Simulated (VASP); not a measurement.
The system is FeIBr, a slab with vacuum.

```
Fe Br I
1.0
     3.64828    0.00000    0.00000
    -1.82414    3.15950    0.00000
     0.00000    0.00000   30.50512
Fe Br I
1 1 1
Cartesian
  0.0000 2.1063 8.8669
  1.8241 1.0532 10.6368
  1.8241 1.0532 7.4962
```

Base run:

- Program: VASP 6.6.1
- Functional: PBE
- Potentials or basis: VASP PAW PBE potentials, release 64 (Fe, Br, I)
- Cutoff: 520 eV
- k mesh: 12 × 12 × 1
- Occupations: gaussian, width 0.01 eV
- Spin: no spin polarisation

Its results: band gap on the k mesh 0.19 eV, indirect (least direct gap 0.20 eV); largest force 0.383 eV/Å.

**Question.** The run is repeated on the same cell with these changes: functional from PBE to r2SCAN; further incar settings from ALGO = Normal; EDIFF = 1e-06; NBANDS = 18 to ALGO = Normal; EDIFF = 1e-07; NBANDS = 18. What comes out?

**Answer.** Band gap on the k mesh 0.64 eV, direct; largest force 0.031 eV/Å.

Caveats: spin-orbit coupling is left out, which moves the levels of the heavy elements; the PAW data sets were made with another functional, which shifts forces and pressure a little (some runs).

A k mesh can miss the band edges.

Wall time of the runs with 3 atoms in the input: PBE single point, 4 min; r2SCAN single point, 15 min. They ran on one MPI rank of Intel Xeon 6975P-C. Launch command: `mpirun -np 1 vasp_std > vasp.out`. This isn't a like-for-like benchmark. The hosts were shared with other jobs.
